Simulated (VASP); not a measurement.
# CdSe (F-43m) in VASP: a series of runs

Runs on CdSe. Level: PBE+D3(BJ). Tasks: single point, relaxation of cell and atoms.

Everything below comes from runs of VASP 6.6.1. Logs are shortened: lines on timing, memory, paths and dates and some standing lists are left out, and cuts for length are marked.

## 1. The cell of the first run

It takes space group F-43m (No. 216, cubic). The conventional cell has a = 6.112 Å, b = 6.112 Å, c = 6.112 Å, α = 90.00°, β = 90.00°, γ = 90.00°. Within 3.5 Å of Cd (site symmetry -43m) lie 4 Se at 2.65 Å. Se (site symmetry -43m) has 4 Cd at 2.65 Å within 3.5 Å.

## 2. Single point, PBE+D3(BJ)

INCAR reads:

```
SYSTEM = CdSe
PREC = Accurate
ENCUT = 500
EDIFF = 1E-6
ISMEAR = 0
SIGMA = 0.02
LREAL = .FALSE.
LASPH = .TRUE.
NELM = 120
ALGO = Normal
ISIF = 2
LWAVE = .FALSE.
LCHARG = .FALSE.
GGA = PE
IVDW = 12
NBANDS = 16
GGA_COMPAT = .FALSE.
```

KPOINTS reads:

```
Automatic mesh
0
G
  10 10 10
  0 0 0
```

POSCAR reads:

```
CdSe
1.0
    0.0000000000      3.0558299211      3.0558299211
    3.0558299211      0.0000000000      3.0558299211
    3.0558299211      3.0558299211      0.0000000000
Cd Se
1 1
Direct
    0.0000000000      0.0000000000      0.0000000000
    0.7500000000      0.7500000000      0.7500000000
```

Potentials or basis: VASP PAW PBE potentials, release 64 (Cd, Se).

Command:

```sh
> cat potpaw_PBE.64/Cd/POTCAR potpaw_PBE.64/Se/POTCAR > POTCAR
> mpirun -np 1 vasp_std > vasp.out
```

OUTCAR:

```text
SYSTEM = CdSe
   PREC = Accurate
   ENCUT = 500
   EDIFF = 1E-6
   ISMEAR = 0
   LREAL = .FALSE.
   LASPH = .TRUE.
   NELM = 120
   ISIF = 2
   GGA = PE
   IVDW = 12
 IVDW          = 12

 ion  position               nearest neighbor table
   1  0.000  0.000  0.000-   2 2.65   2 2.65   2 2.65   2 2.65
   2  0.750  0.750  0.750-   1 2.65   1 2.65   1 2.65   1 2.65

  LATTYP: Found a face centered cubic cell.
 ALAT       =     6.1116598422

  Lattice vectors:

 A1 = (   0.0000000000,   3.0558299211,   3.0558299211)
 A2 = (   3.0558299211,   0.0000000000,   3.0558299211)
 A3 = (   3.0558299211,   3.0558299211,   0.0000000000)

Analysis of symmetry for initial positions (statically):
=====================================================================
 Subroutine PRICEL returns:
 Original cell was already a primitive cell.

 Routine SETGRP: Setting up the symmetry group for a
 face centered cubic supercell.

 Subroutine GETGRP returns: Found 24 space group operations
 (whereof 24 operations were pure point group operations)
 out of a pool of 48 trial point group operations.

The static configuration has the point symmetry T_d .

Analysis of symmetry for dynamics (positions and initial velocities):
=====================================================================
 Subroutine PRICEL returns:
 Original cell was already a primitive cell.

 Routine SETGRP: Setting up the symmetry group for a
 face centered cubic supercell.

 Subroutine GETGRP returns: Found 24 space group operations
 (whereof 24 operations were pure point group operations)
 out of a pool of 48 trial point group operations.

The dynamic configuration has the point symmetry T_d .

 Subroutine INISYM returns: Found 24 space group operations
 (whereof 24 operations are pure point group operations),
 and found     1 'primitive' translations

----------------------------------------------------------------------------------------

                                     Primitive cell

  volume of cell :      57.0713

  direct lattice vectors                    reciprocal lattice vectors
     0.000000000  3.055829921  3.055829921    -0.163621672  0.163621672  0.163621672
     3.055829921  0.000000000  3.055829921     0.163621672 -0.163621672  0.163621672
     3.055829921  3.055829921  0.000000000     0.163621672  0.163621672 -0.163621672

  length of vectors
     4.321596119  4.321596119  4.321596119     0.283401049  0.283401049  0.283401049

  position of ions in fractional coordinates (direct lattice)
     0.000000000  0.000000000  0.000000000
     0.750000000  0.750000000  0.750000000

  ion indices of the primitive-cell ions
   primitive index   ion index
                 1           1
                 2           2

----------------------------------------------------------------------------------------

 KPOINTS: Automatic mesh

Automatic generation of k-mesh.
 Grid dimensions read from file:
 generate k-points for:   10   10   10

 Generating k-lattice:

  Cartesian coordinates                     Fractional coordinates (reciprocal lattice)
    -0.016362167  0.016362167  0.016362167     0.100000000  0.000000000  0.000000000
     0.016362167 -0.016362167  0.016362167     0.000000000  0.100000000  0.000000000
     0.016362167  0.016362167 -0.016362167     0.000000000  0.000000000  0.100000000

  Length of vectors
     0.028340105  0.028340105  0.028340105

  Shift w.r.t. Gamma in fractional coordinates (k-lattice)
     0.000000000  0.000000000  0.000000000

 Subroutine IBZKPT returns following result:
 ===========================================

 Found     47 irreducible k-points:

 Following reciprocal coordinates:
            Coordinates               Weight
  0.000000  0.000000  0.000000      1.000000
  0.100000  0.000000  0.000000      8.000000
  0.200000  0.000000  0.000000      8.000000
  0.300000  0.000000  0.000000      8.000000
  0.400000  0.000000  0.000000      8.000000
  0.500000  0.000000  0.000000      4.000000
[... 16 lines left out ...]
  0.300000  0.300000  0.000000      6.000000
  0.400000  0.300000  0.000000     24.000000
 [... further k-points ...]
   k-points           NKPTS =     47   k-points in BZ     NKDIM =     47   number of bands    NBANDS=     16
   number of dos      NEDOS =    301   number of ions     NIONS =      2
   total plane-waves  NPLWV =  32768
   dimension x,y,z NGX =    32 NGY =   32 NGZ =   32
   dimension x,y,z NGXF=    64 NGYF=   64 NGZF=   64
   ions per type =               1   1
   NGX,Y,Z   is equivalent  to a cutoff of  12.31, 12.31, 12.31 a.u.
   NGXF,Y,Z  is equivalent  to a cutoff of  24.62, 24.62, 24.62 a.u.
 SYSTEM =  CdSe
   PREC   = accura    normal or accurate (medium, high low for compatibility)
   ISTART =      0    job   : 0-new  1-cont  2-samecut
   ICHARG =      2    charge: 1-file 2-atom 10-const
   ISPIN  =      1    spin polarized calculation?
   LNONCOLLINEAR =      F non collinear calculations
   LSORBIT =      F    spin-orbit coupling
   LASPH  =      T    aspherical Exc in radial PAW
   ENCUT  =  500.0 eV  36.75 Ry    6.06 a.u.   7.88  7.88  7.88*2*pi/ulx,y,z
   NELM   =    120;   NELMIN=  2; NELMDL= -5     # of ELM steps
   EDIFF  = 0.1E-05   stopping-criterion for ELM
   LREAL  =      F    real-space projection
   EDIFFG = 0.1E-04   stopping-criterion for IOM
   NSW    =      0    number of steps for IOM
   IBRION =     -1    ionic relax: 0-MD 1-quasi-New 2-CG
   NFREE  =      0    steps in history (QN), initial steepest desc. (CG)
   ISIF   =      2    stress and relaxation
   ISYM   =      2    0-nonsym 1-usesym 2-fastsym
   POTIM  = 0.5000    time-step for ionic-motion
   TEBEG  =    0.0;   TEEND  =   0.0 temperature during run
   PSTRESS=    0.0 pullay stress
   NELECT =      18.0000    total number of electrons
   NUPDOWN=      -1.0000    fix difference up-down
   EMIN   =  10.00;   EMAX   =-10.00  energy-range for DOS
   EFERMI =   0.00;   METHOD = LEGACY
   ISMEAR =     0;   SIGMA  =   0.02  broadening in eV -4-tet -1-fermi 0-gaus
   EFERMI_NEDOS =   21; number of points for ismear=-14 and -15
   IALGO  =     38    algorithm
   IMIX   =      4    mixing-type and parameters
     AMIX     =   0.40;   BMIX     =  1.00
     AMIX_MAG =   1.60;   BMIX_MAG =  1.00
  volume/ion in A,a.u.               =      28.54       192.57
  Fermi-wavevector in a.u.,A,eV,Ry     =   1.114362  2.105840 16.895766  1.241804
  Thomas-Fermi vector in A             =   2.250957
   LORBIT       =      0    0 simple, 1 ext, 2 COOP (PROOUT), +10 PAW based schemes
   GGA     = PE    functional components
   LHFCALC =     F    Hartree Fock is set to
   AEXX    =    0.0000 exact exchange contribution
   IVDW    =    12    specifies the selected vdW correction
   LEPSILON=     F    determine dielectric tensor
   LRPA    =     F    only Hartree local field effects (RPA)
 non-spin polarized calculation
 Gauss-broadening in eV      SIGMA  =   0.02
  energy-cutoff  :      500.00
  volume of cell :       57.07
 maximum number of plane-waves:      1467
   NGX = 15   NGY = 15   NGZ = 15

 number of electron      18.0000006 magnetization

 Free energy of the ion-electron system (eV)
  ---------------------------------------------------
  ext. energy  EPLUGINS =         0.00000000
  ---------------------------------------------------
  free energy    TOTEN  =        -5.48117226 eV

  energy without entropy =       -5.48117226  energy(sigma->0) =       -5.48117226

 E-fermi :   0.9693     XC(G=0):  -8.8207

 val. band max:        0.8275785693   @ k =   0.0000   0.0000   0.0000
 cond. band min:       1.4068050514   @ k =   0.0000   0.0000   0.0000
 fundamental gap:      0.5792264821
 Fermi energy:         0.9693159870

 k-point     1 :       0.0000    0.0000    0.0000
  band No.  band energies     occupation
      1     -11.6861      2.00000
      2      -7.0586      2.00000
      3      -7.0586      2.00000
      4      -7.0586      2.00000
      5      -6.6994      2.00000
      6      -6.6994      2.00000
[... 8 lines left out ...]
     15      11.8952      0.00000
     16      11.8952      0.00000

 k-point     2 :       0.1000    0.0000    0.0000
  band No.  band energies     occupation
      1     -11.6524      2.00000
      2      -7.0477      2.00000
      3      -7.0477      2.00000
      4      -7.0288      2.00000
      5      -6.7001      2.00000
      6      -6.7001      2.00000
[... 8 lines left out ...]
     15      11.2964      0.00000
     16      11.2964      0.00000

 k-point     3 :       0.2000    0.0000    0.0000
  band No.  band energies     occupation
      1     -11.5632      2.00000
      2      -7.0210      2.00000
      3      -7.0210      2.00000
      4      -6.9310      2.00000
      5      -6.6996      2.00000
      6      -6.6996      2.00000
[... 8 lines left out ...]
     15      10.8607      0.00000
     16      11.1878      0.00000

 k-point     4 :       0.3000    0.0000    0.0000
  band No.  band energies     occupation
      1     -11.4517      2.00000
      2      -6.9924      2.00000
      3      -6.9924      2.00000
      4      -6.7540      2.00000
      5      -6.6933      2.00000
      6      -6.6933      2.00000
[... 8 lines left out ...]
     15      11.1170      0.00000
     16      11.1170      0.00000
[... 324 lines left out ...]
 k-point    22 :      -0.2000    0.2000    0.0000
  band No.  band energies     occupation
      1     -11.4142      2.00000
      2      -6.9758      2.00000
      3      -6.9618      2.00000
      4      -6.7555      2.00000
      5      -6.7132      2.00000
      6      -6.6407      2.00000
[... 8 lines left out ...]
     15      12.0607      0.00000
     16      13.1844      0.00000

 k-point    23 :       0.3000    0.3000    0.0000
  band No.  band energies     occupation
      1     -11.3760      2.00000
      2      -6.9027      2.00000
      3      -6.9027      2.00000
      4      -6.8689      2.00000
      5      -6.6626      2.00000
      6      -6.6557      2.00000
[... 8 lines left out ...]
     15      12.6112      0.00000
     16      14.6603      0.00000

 k-point    24 :       0.4000    0.3000    0.0000
  band No.  band energies     occupation
      1     -11.3053      2.00000
      2      -6.8967      2.00000
      3      -6.8716      2.00000
      4      -6.8253      2.00000
      5      -6.6568      2.00000
      6      -6.5376      2.00000
[... 8 lines left out ...]
     15      13.0048      0.00000
     16      14.4526      0.00000

 [... further k-points ...]

------------------------ aborting loop because EDIFF is reached ----------------------------------------

 Edisp (eV)   -0.62706

 E8    (eV) :    -0.2679

  FORCE on cell =-STRESS in cart. coord.  units (eV):
  Direction    XX          YY          ZZ          XY          YZ          ZX
  --------------------------------------------------------------------------------------
  -------------------------------------------------------------------------------------
  Total       0.10726     0.10726     0.10726    -0.00000     0.00000    -0.00000
  in kB       3.01117     3.01117     3.01117    -0.00000     0.00000    -0.00000
  external pressure =        3.01 kB  Pullay stress =        0.00 kB

 VOLUME and BASIS-vectors are now :
 -----------------------------------------------------------------------------
  energy-cutoff  :      500.00
  volume of cell :       57.07
      direct lattice vectors                 reciprocal lattice vectors
     0.000000000  3.055829921  3.055829921    -0.163621672  0.163621672  0.163621672
     3.055829921  0.000000000  3.055829921     0.163621672 -0.163621672  0.163621672
     3.055829921  3.055829921  0.000000000     0.163621672  0.163621672 -0.163621672

 POSITION                                       TOTAL-FORCE (eV/Angst)
 -----------------------------------------------------------------------------------
      0.00000      0.00000      0.00000        -0.000000     -0.000000      0.000000
      4.58374      4.58374      4.58374         0.000000      0.000000     -0.000000
 -----------------------------------------------------------------------------------
    total drift:                               -0.000000     -0.000000     -0.000000

  FREE ENERGIE OF THE ION-ELECTRON SYSTEM (eV)
  ---------------------------------------------------
  free  energy   TOTEN  =        -6.1082331778 eV

  energy  without entropy=       -6.1082331778  energy(sigma->0) =       -6.10823318
```

Wall time 42 s (1 thread of Intel Xeon 8481C, shared host); peak memory 0.21 GiB.

Results:

| Quantity | Value |
| --- | --- |
| Free energy | -6.1082 eV |
| Pressure | 0.3 GPa |
| Band gap on the k mesh | 0.58 eV |
| Dispersion energy per atom | -0.314 eV |

Levels at points of the mesh, in eV from the valence-band top:
```csv
k point,band 5,band 6,band 7,band 8,band 9,band 10,band 11,band 12,band 13,band 14
"(0.00, 0.00, 0.00)",-7.53,-7.53,0.00,0.00,0.00,0.58,5.94,5.94,5.94,9.73
"(0.50, 0.00, 0.00)",-7.50,-7.24,-4.30,-0.73,-0.73,2.38,6.44,6.44,7.38,10.01
"(0.50, 0.50, 0.00)",-7.47,-7.18,-4.01,-1.80,-1.80,3.17,3.74,9.05,10.13,10.13
```

Caveat: semilocal functionals underestimate gaps, and a narrow one can read as zero.

## 3. Relaxation of cell and atoms, PBE+D3(BJ)

This run uses another cell than the first one, of 28.94 Å³/atom.

INCAR reads:

```
SYSTEM = CdSe
PREC = Accurate ; ENCUT = 500
EDIFF = 1E-7 ; ISMEAR = 0
SIGMA = 0.02 ; LREAL = .False.
LASPH = .True. ; NELM = 120
ALGO = Normal ; ISIF = 3
LWAVE = .False. ; LCHARG = .False.
GGA = PE ; IVDW = 12
IBRION = 2 ; NSW = 100
EDIFFG = -0.002 ; GGA_COMPAT = .False.
NELMIN = 4
```

KPOINTS reads:

```
regular mesh
0
Gamma
  10 10 10
  0 0 0
```

POSCAR reads:

```
CdSe
1.0
    0.0000000000      3.0702711986      3.0702711986
    3.0702711986      0.0000000000      3.0702711986
    3.0702711986      3.0702711986      0.0000000000
Cd Se
1 1
Direct
    0.0000000000      0.0000000000      0.0000000000
    0.7500000000      0.7500000000      0.7500000000
```

Potentials or basis: VASP PAW PBE potentials, release 64 (Cd, Se).

Command:

```sh
> cat potpaw_PBE.64/Cd/POTCAR potpaw_PBE.64/Se/POTCAR > POTCAR
> mpirun -np 1 vasp_std > vasp.out
```

OUTCAR:

```text
SYSTEM = CdSe
   PREC = Accurate
   ENCUT = 500
   EDIFF = 1E-7
   ISMEAR = 0
   LREAL = .False.
   LASPH = .True.
   NELM = 120
   ISIF = 3
   GGA = PE
   IVDW = 12
   IBRION = 2
   NSW = 100
   EDIFFG = -0.002
   NELMIN = 4
 IVDW          = 12

 ion  position               nearest neighbor table
   1  0.000  0.000  0.000-   2 2.66   2 2.66   2 2.66   2 2.66
   2  0.750  0.750  0.750-   1 2.66   1 2.66   1 2.66   1 2.66

  LATTYP: Found a face centered cubic cell.
 ALAT       =     6.1405423972

  Lattice vectors:

 A1 = (   0.0000000000,   3.0702711986,   3.0702711986)
 A2 = (   3.0702711986,   0.0000000000,   3.0702711986)
 A3 = (   3.0702711986,   3.0702711986,   0.0000000000)

Analysis of symmetry for initial positions (statically):
=====================================================================
 Subroutine PRICEL returns:
 Original cell was already a primitive cell.
[... 257 lines left out ...]
  free energy    TOTEN  =        -5.48569654 eV

  energy without entropy =       -5.48569654  energy(sigma->0) =       -5.48569654

 E-fermi :   0.9199     XC(G=0):  -8.7939

 val. band max:        0.7825667082   @ k =   0.0000   0.0000   0.0000
 cond. band min:       1.3500796842   @ k =   0.0000   0.0000   0.0000
 fundamental gap:      0.5675129760
 Fermi energy:         0.9199300612

 k-point     1 :       0.0000    0.0000    0.0000
  band No.  band energies     occupation
      1     -11.6995      2.00000
      2      -7.0848      2.00000
      3      -7.0848      2.00000
      4      -7.0848      2.00000
      5      -6.7316      2.00000
      6      -6.7316      2.00000
      7       0.7826      2.00000
      8       0.7826      2.00000
      9       0.7826      2.00000
     10       1.3501      0.00000
     11       6.7174      0.00000
     12       6.7174      0.00000
     13       6.7174      0.00000
[... 354 lines left out ...]
  band No.  band energies     occupation
      1     -11.3239      2.00000
      2      -6.9252      2.00000
      3      -6.9009      2.00000
      4      -6.8546      2.00000
      5      -6.6898      2.00000
      6      -6.5712      2.00000
      7      -2.6601      2.00000
      8      -0.8064      2.00000
      9      -0.6484      2.00000
     10       4.3878      0.00000
     11       4.8331      0.00000
     12       8.3245      0.00000
     13       9.3314      0.00000

 [... further k-points ...]

------------------------ aborting loop because EDIFF is reached ----------------------------------------

 Edisp (eV)   -0.62287

 E8    (eV) :    -0.2660
[... 25 lines left out ...]
  FREE ENERGIE OF THE ION-ELECTRON SYSTEM (eV)
  ---------------------------------------------------
  free  energy   TOTEN  =        -6.1085697331 eV

  energy  without entropy=       -6.1085697331  energy(sigma->0) =       -6.10856973

 reached required accuracy - stopping structural energy minimisation
```

It took 58 s on 1 thread of Intel Xeon 8481C, shared host; peak memory 0.21 GiB.

Results:

```
Free energy                           : -6.1086 eV
Relaxed volume                        : 28.70 Å³/atom
Relaxed cell                          : a = 4.330 Å, b = 4.330 Å, c = 4.330 Å, α = 60.00°, β = 60.00°, γ = 60.00°
Space group after relaxing (to 0.1 Å) : F-43m (No. 216)
Energy gained by relaxing             : 0.3 meV/atom
Ionic steps                           : 3
Pressure after relaxing               : 0.0 GPa
Band gap on the k mesh                : 0.57 eV
Dispersion energy per atom            : -0.311 eV
```

Step by step:
| step | energy change (eV) | largest force (eV/Å) | pressure (GPa) | volume (Å³) |
| --- | --- | --- | --- | --- |
| 1 | 0.0000 | 0.0000 | -0.41 | 57.88 |
| 2 | -0.0006 | 0.0000 | 0.13 | 57.26 |
| 3 | -0.0006 | 0.0000 | 0.00 | 57.40 |

Final structure:
```
CELL_PARAMETERS angstrom
0.00000 3.06175 3.06175
3.06175 0.00000 3.06175
3.06175 3.06175 0.00000
ATOMIC_POSITIONS crystal
Cd 0.00000 0.00000 0.00000
Se 0.75000 0.75000 0.75000
```

Caveat: semilocal functionals underestimate gaps, and a narrow one can read as zero.
